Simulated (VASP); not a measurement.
# B16P16H (a cell with a defect) in VASP: single point with r2SCANh

Aim: the single point of B16P16H (a cell with a defect) with r2SCANh.

Program: VASP 6.6.1. These are calculated values, not measurements. Logs are shortened: lines on timing, memory, paths and dates and some standing lists are left out, and cuts for length are marked.

## Step 1: The cell of the first run

The cell holds a defect, 33 atoms: a = 7.878 Å, b = 7.878 Å, c = 7.878 Å, α = 109.47°, β = 109.47°, γ = 109.47°.

## Step 2: Single point, r2SCANh

POSCAR reads:

```
B16P16H
1.0
   -4.5480984000      4.5480984000     -4.5480984000
    4.5480984000      4.5480984000      4.5480984000
    4.5480984000     -4.5480984000     -4.5480984000
B P H
16 16 1
Direct
    0.0003114400      0.0004847800      0.0023883100
    0.0003373600      0.2533909500      0.7495642200
    0.0007635500      0.5007158600      0.5026021400
    0.0007801600      0.7536253800      0.2497972100
    0.2532073300      0.0005197500      0.7495259400
    0.2477380900      0.2479214500      0.4971300000
    0.2566565000      0.5007305500      0.2497582100
    0.2476940400      0.7481008500     -0.0031171400
    0.5005415100      0.0009206000      0.5025857400
    0.5005450500      0.2568534000      0.2497607300
    0.5005314000      0.5007104300      0.0058676700
    0.5005593300      0.7536216200      0.7500105600
    0.7534595000      0.0009856200      0.2497749300
    0.7479108200      0.2478906900     -0.0031230200
    0.7534343200      0.5007475100      0.7499852400
    0.7443856400      0.7445736100      0.4935843800
    0.0006030200      0.0007777200      0.7497998500
    0.0005871700      0.2507431500      0.4997828400
    0.0004790200      0.5007393900      0.2497474100
    0.0005611300      0.7507270800     -0.0002285000
    0.2505780000      0.0007700000      0.4997649500
    0.2481598100      0.2483514300      0.2497348400
    0.2481777300      0.5007395000     -0.0026027000
    0.2505344300      0.7507311200      0.7497342000
    0.5005665200      0.0006687200      0.2497416500
    0.5005501200      0.2483578200     -0.0026105200
    0.5005779500      0.5007619800      0.7497151900
    0.5005416600      0.7530874100      0.5021304400
    0.7505655000      0.0007612300     -0.0002341900
    0.7505354400      0.2507253300      0.7497196200
    0.7529236400      0.5007339700      0.5021296700
    0.7529016800      0.7530943400      0.2497304400
    0.5006154500      0.5007105300      0.2498042000
```

INCAR.step1 reads:

```
SYSTEM = B16P16H
ALGO = Normal
EDIFF = 1E-5
ENCUT = 460
GGA = PE
GGA_COMPAT = .False.
ISIF = 2
ISMEAR = -1
LASPH = .True.
LREAL = Auto
LWAVE = .True.
NBANDS = 86
NELECT = 130.0
NELM = 120
PREC = Accurate
SIGMA = 0.01
```

INCAR.step2 reads:

```
SYSTEM = B16P16H
AEXX = 0.1
ALGO = Normal
EDIFF = 1E-6
ENCUT = 460
GGA_COMPAT = .False.
ISIF = 2
ISMEAR = -1
ISTART = 1
LASPH = .True.
LCHARG = .True.
LELF = .True.
LHFCALC = .True.
LMIXTAU = .True.
LREAL = Auto
LVHAR = .True.
LWAVE = .False.
METAGGA = R2SCAN
NBANDS = 86
NELECT = 130.0
NELM = 120
PREC = Accurate
PRECFOCK = Fast
SIGMA = 0.01
```

KPOINTS reads:

```
k-points
0
Gamma
  1 1 1
  0 0 0
```

Potentials or basis: VASP PAW PBE potentials, release 64 (B, P, H).

Started as:

```
$ cat potpaw_PBE.64/B/POTCAR potpaw_PBE.64/P/POTCAR potpaw_PBE.64/H/POTCAR > POTCAR
$ cp INCAR.step1 INCAR
$ mpirun -np 1 vasp_gam > vasp.out
$ cp INCAR.step2 INCAR
$ mpirun -np 1 vasp_gam > vasp.out
```

OUTCAR:

```text
SYSTEM = B16P16H
   AEXX = 0.1
   EDIFF = 1E-6
   ENCUT = 460
   ISIF = 2
   ISMEAR = -1
   ISTART = 1
   LASPH = .True.
   LHFCALC = .True.
   LREAL = Auto
   METAGGA = R2SCAN
   NELECT = 130.0
   NELM = 120
   PREC = Accurate
   PRECFOCK = Fast

 ion  position               nearest neighbor table
   1  0.000  0.000  0.002-  22 1.95  29 1.96  20 1.96  17 1.99
   2  0.000  0.253  0.750-  23 1.95  30 1.96  18 1.96  17 1.99
   3  0.001  0.501  0.503-  31 1.95  24 1.96  18 1.96  19 1.99
   4  0.001  0.754  0.250-  32 1.95  21 1.96  20 1.96  19 1.99
   5  0.253  0.001  0.750-  26 1.95  24 1.96  21 1.96  17 1.99
   6  0.248  0.248  0.497-  22 1.95  18 1.96  21 1.96  27 1.99
[... 24 lines left out ...]
  31  0.753  0.501  0.502-  15 1.95   3 1.95  16 1.97  10 1.97
  32  0.753  0.753  0.250-   4 1.95  13 1.95  16 1.97  11 1.97
  33  0.501  0.501  0.250-

  LATTYP: Found a body centered cubic cell.
 ALAT       =     9.0961968000

  Lattice vectors:

 A1 = (  -4.5480984000,   4.5480984000,  -4.5480984000)
 A2 = (   4.5480984000,   4.5480984000,   4.5480984000)
 A3 = (   4.5480984000,  -4.5480984000,  -4.5480984000)

Analysis of symmetry for initial positions (statically):
=====================================================================
 Subroutine PRICEL returns:
 Original cell was already a primitive cell.

 Routine SETGRP: Setting up the symmetry group for a
 body centered cubic supercell.

 Subroutine GETGRP returns: Found  1 space group operations
 (whereof  1 operations were pure point group operations)
 out of a pool of 48 trial point group operations.

The static configuration has the point symmetry C_1 .

Analysis of symmetry for dynamics (positions and initial velocities):
=====================================================================
 Subroutine PRICEL returns:
 Original cell was already a primitive cell.

 Routine SETGRP: Setting up the symmetry group for a
 body centered cubic supercell.

 Subroutine GETGRP returns: Found  1 space group operations
 (whereof  1 operations were pure point group operations)
 out of a pool of 48 trial point group operations.

The dynamic configuration has the point symmetry C_1 .

[... 144 lines left out ...]
   POTIM  = 0.5000    time-step for ionic-motion
   TEBEG  =    0.0;   TEEND  =   0.0 temperature during run
   PSTRESS=    0.0 pullay stress
   NELECT =     130.0000    total number of electrons
   NUPDOWN=      -1.0000    fix difference up-down
   EMIN   =  10.00;   EMAX   =-10.00  energy-range for DOS
   EFERMI =   0.00;   METHOD = LEGACY
   ISMEAR =    -1;   SIGMA  =   0.01  broadening in eV -4-tet -1-fermi 0-gaus
   EFERMI_NEDOS =   21; number of points for ismear=-14 and -15
   IALGO  =     38    algorithm
   IMIX   =      1    mixing-type and parameters
     AMIX     =   0.40;   BMIX     =  1.00
     AMIX_MAG =   1.60;   BMIX_MAG =  1.00
  volume/ion in A,a.u.               =      11.40        76.95
  Fermi-wavevector in a.u.,A,eV,Ry     =   1.148699  2.170726 17.953003  1.319509
  Thomas-Fermi vector in A             =   2.285372
   LORBIT       =      0    0 simple, 1 ext, 2 COOP (PROOUT), +10 PAW based schemes
   METAGGA = R2SCAN    functional components
   LHFCALC =     T    Hartree Fock is set to
   PRECFOCK=fast      Normal, Fast or Accurate (Low or Medium for compatibility)
   ENCUT4O =  -1.0   cutoff for four orbital integrals eV
   NKREDX  =     1    reduce k-point grid by
   NKREDY  =     1    reduce k-point grid by
   NKREDZ  =     1    reduce k-point grid by
   AEXX    =    0.1000 exact exchange contribution
   HFSCREEN=    0.0000 screening length (either q_TF or 0.3 A-1)
   HFSCREENC=   0.0000 screening length for correlation (either q_TF or 0.3 A-1)
   ENCUTFOCK=  -1.0 apply spherical cutoff to Coloumb kernel
   IVDW    =     0    specifies the selected vdW correction
   LEPSILON=     F    determine dielectric tensor
   LRPA    =     F    only Hartree local field effects (RPA)
 non-spin polarized calculation
  energy-cutoff  :      460.00
  volume of cell :      376.31
 maximum number of plane-waves:      4196
 NGX is ok and might be reduce to    54
  NGX = 28; NGY = 28; NGZ = 28

 number of electron     130.0000018 magnetization

 Free energy of the ion-electron system (eV)
  ---------------------------------------------------
  ext. energy  EPLUGINS =         0.00000000
  ---------------------------------------------------
  free energy    TOTEN  =      -277.24889537 eV

  energy without entropy =     -277.24889537  energy(sigma->0) =     -277.24889537

 E-fermi :   7.2872     XC(G=0): -10.5113

 val. band max:        7.0070808570   @ k =   0.0000   0.0000   0.0000
 cond. band min:       9.1500492385   @ k =   0.0000   0.0000   0.0000
 fundamental gap:      2.1429683815
 Fermi energy:         7.2872421230

 k-point     1 :       0.0000    0.0000    0.0000
  band No.  band energies     occupation
      1      -9.7675      2.00000
      2      -7.0078      2.00000
      3      -6.7592      2.00000
      4      -6.7591      2.00000
      5      -6.7205      2.00000
      6      -6.7205      2.00000
[... 69 lines left out ...]
     76      11.7487      0.00000
     77      11.7489      0.00000
 [bands above 77 left out]

------------------------ aborting loop because EDIFF is reached ----------------------------------------

  FORCE on cell =-STRESS in cart. coord.  units (eV):
  Direction    XX          YY          ZZ          XY          YZ          ZX
  --------------------------------------------------------------------------------------
  -------------------------------------------------------------------------------------
  Total       10.7703782     10.7629806     10.7667729      0.0055686     -0.0020759      0.0019204
  in kB       45.8555584     45.8240630     45.8402088      0.0237085     -0.0088384      0.0081764
  external PRESSURE =      45.8399434 kB  Pullay stress =       0.0000000 kB

 VOLUME and BASIS-vectors are now :
 -----------------------------------------------------------------------------
  energy-cutoff  :      460.00
  volume of cell :      376.31
      direct lattice vectors                 reciprocal lattice vectors
    -4.548098400  4.548098400 -4.548098400     0.000000000  0.109936056 -0.109936056
     4.548098400  4.548098400  4.548098400     0.109936056  0.109936056  0.000000000
     4.548098400 -4.548098400 -4.548098400     0.109936056  0.000000000 -0.109936056

 POSITION                                       TOTAL-FORCE (eV/Angst)
 -----------------------------------------------------------------------------------
      0.01165     -0.00724     -0.01007        -0.012846      0.020739      0.012724
      4.56000     -2.25511     -2.25818        -0.015217     -0.012485     -0.018932
      4.55972     -0.00511     -0.01205        -0.012148      0.011648      0.019819
      4.56012      2.29501      2.28791        -0.015055     -0.018962     -0.010999
      2.25967     -2.25494     -4.55817         0.020771     -0.013855      0.012867
      2.26183     -0.00669     -2.26016         0.011846      0.016676     -0.011989
[... 25 lines left out ...]
      1.13667      5.71362     -1.13492        -0.000016     -0.011092      0.001202
      1.13657      3.41800     -1.13570         0.000627     -0.000806      0.001077
 -----------------------------------------------------------------------------------
    total drift:                               -0.000435      0.026389     -0.000363

  FREE ENERGIE OF THE ION-ELECTRON SYSTEM (eV)
  ---------------------------------------------------
  free  energy   TOTEN  =      -277.2488953696 eV

  energy  without entropy=     -277.2488953696  energy(sigma->0) =     -277.24889537
```

OUTCAR.step1:

```text
SYSTEM = B16P16H
   EDIFF = 1E-5
   ENCUT = 460
   GGA = PE
   ISIF = 2
   ISMEAR = -1
   LASPH = .True.
   LREAL = Auto
[... 374 lines left out ...]
      2.26183     -0.00669     -2.26016        -0.002177     -0.002718      0.002050
[... 25 lines left out ...]
      1.13667      5.71362     -1.13492        -0.000072      0.003009      0.001284
      1.13657      3.41800     -1.13570         0.000600     -0.000721      0.001107
 -----------------------------------------------------------------------------------
    total drift:                               -0.000598      0.024995     -0.000314

  FREE ENERGIE OF THE ION-ELECTRON SYSTEM (eV)
  ---------------------------------------------------
  free  energy   TOTEN  =      -195.2686642573 eV

  energy  without entropy=     -195.2686642573  energy(sigma->0) =     -195.26866426
```

OSZICAR.step1:

```text
N       E                     dE             d eps       ncg     rms          rms(c)
DAV:   1     0.797480013589E+03    0.79748E+03   -0.61682E+04   172   0.130E+03
DAV:   2    -0.118934718638E+03   -0.91641E+03   -0.85772E+03   248   0.258E+02
DAV:   3    -0.205757195928E+03   -0.86822E+02   -0.85122E+02   208   0.762E+01
DAV:   4    -0.207959882040E+03   -0.22027E+01   -0.21913E+01   208   0.142E+01
DAV:   5    -0.207989860828E+03   -0.29979E-01   -0.29950E-01   200   0.167E+00    0.293E+01
DAV:   6    -0.196971111214E+03    0.11019E+02   -0.22551E+01   178   0.112E+01    0.161E+01
DAV:   7    -0.195385571095E+03    0.15855E+01   -0.49814E+00   208   0.538E+00    0.479E+00
DAV:   8    -0.195258483162E+03    0.12709E+00   -0.49187E-01   186   0.186E+00    0.105E+00
DAV:   9    -0.195266098813E+03   -0.76157E-02   -0.23398E-02   208   0.465E-01    0.340E-01
DAV:  10    -0.195268157323E+03   -0.20585E-02   -0.39975E-03   186   0.172E-01    0.841E-02
DAV:  11    -0.195268612217E+03   -0.45489E-03   -0.45945E-04   184   0.703E-02    0.726E-02
DAV:  12    -0.195268654328E+03   -0.42111E-04   -0.41280E-05   184   0.206E-02    0.204E-02
DAV:  13    -0.195268664257E+03   -0.99293E-05   -0.17048E-05   120   0.127E-02
   1 F= -.19526866E+03 E0= -.19526866E+03  d E =-.447515E-13
```

Run time: 4.1 min. Hardware: 1 thread of Intel Xeon 8481C, shared host; peak memory 0.53 GiB.

What came out:

```
Free energy   : -277.2489 eV
Largest force : 0.047 eV/Å
```

Forces in eV/Å, atoms in the order of the input:
```
B   -0.013  0.021  0.013
B   -0.015 -0.012 -0.019
B   -0.012  0.012  0.020
B   -0.015 -0.019 -0.011
B    0.021 -0.014  0.013
B    0.012  0.017 -0.012
B    0.004 -0.004  0.004
B    0.012  0.011 -0.021
B   -0.018  0.013  0.013
B   -0.003 -0.003 -0.003
B   -0.003  0.004  0.003
B   -0.021 -0.012 -0.012
B    0.012 -0.022  0.014
B    0.020  0.011 -0.013
B    0.012 -0.014  0.020
B    0.004  0.004 -0.004
P    0.027  0.028 -0.026
P    0.002  0.002  0.000
P    0.026 -0.024  0.025
P    0.001  0.002  0.000
P   -0.001  0.000 -0.001
P    0.000  0.012 -0.001
P   -0.001  0.000 -0.013
P    0.000  0.002 -0.001
P   -0.025 -0.024 -0.026
P    0.014 -0.002 -0.001
P   -0.026  0.027  0.026
P   -0.015 -0.002 -0.001
P    0.000  0.001  0.000
P    0.001  0.001 -0.002
P    0.000 -0.001  0.014
P    0.000 -0.011  0.001
H    0.001 -0.001  0.001
```

Caveat: the k points lie up to 0.98 Å⁻¹ apart, too coarse for converged energies, forces and pressures; the cell carries a net charge on a neutralising background, which shifts energy and pressure; the cell is charged against a uniform background, so pressure and absolute levels hang on convention; the PAW data sets were made with another functional, which shifts forces and pressure a little.
